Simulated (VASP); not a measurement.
TePb2Se:

```
Te Pb Se
1.0
     2.24710    1.29736    7.33500
    -2.24710    1.29736    7.33500
     0.00000   -2.59473    7.33500
Te Pb Se
1 2 1
Direct
  0.50000 0.50000 0.50000
  0.74470 0.74470 0.74470
  0.25530 0.25530 0.25530
  0.00000 0.00000 0.00000
```

```yaml
Program: VASP 6.6.1
Task: relaxation of cell and atoms
Functional: LDA
Potentials_or_basis: VASP PAW LDA potentials, release 64 (Te, Pb_d, Se)
Cutoff: 600 eV
k_mesh: 9 × 9 × 9
Occupations: gaussian, width 0.02 eV
Spin: no spin polarisation
```

At the start: pressure -3.1 GPa; volume 32.08 Å³/atom.

Where does the relaxation end?

Over 12 steps the energy falls by 21.4 meV/atom and the volume is 29.99 Å³/atom (-6.5 %); space group R-3m (No. 166, to 0.1 Å) before and after.

Step by step:
| step | energy change (eV) | largest force (eV/Å) | pressure (GPa) | volume (Å³) |
| --- | --- | --- | --- | --- |
| 1 | 0.0000 | 0.0209 | -3.09 | 128.30 |
| 2 | -0.0742 | 0.0484 | 1.32 | 117.16 |
| 3 | -0.0855 | 0.0404 | 0.00 | 119.94 |
| 4 | -0.0855 | 0.0404 | 0.07 | 119.78 |
| 5 | -0.0856 | 0.0257 | 0.00 | 119.98 |
| 6 | -0.0856 | 0.0193 | -0.03 | 120.08 |
| 7 | -0.0856 | 0.0049 | -0.14 | 120.29 |
| 8 | -0.0856 | 0.0186 | -0.09 | 120.12 |
| 9 | -0.0856 | 0.0194 | -0.07 | 120.10 |
| 10 | -0.0857 | 0.0018 | -0.05 | 120.00 |
| 11 | -0.0857 | 0.0083 | -0.02 | 119.95 |
| 12 | -0.0857 | 0.0029 | -0.01 | 119.97 |

Final structure:
```
CELL_PARAMETERS angstrom
2.19767 1.26883 7.17074
-2.19767 1.26883 7.17074
0.00000 -2.53765 7.17074
ATOMIC_POSITIONS crystal
Te 0.50000 0.50000 0.50000
Pb 0.74438 0.74438 0.74438
Pb 0.25562 0.25562 0.25562
Se 0.00000 0.00000 0.00000
```

Cost: the LDA cell relaxation behind this (4 atoms in its input) took 86 min of wall time on one MPI rank of AMD EPYC 7R43 (Zen 3). Command: `mpirun -np 1 vasp_std > vasp.out`. The host was shared, so the time is rough.
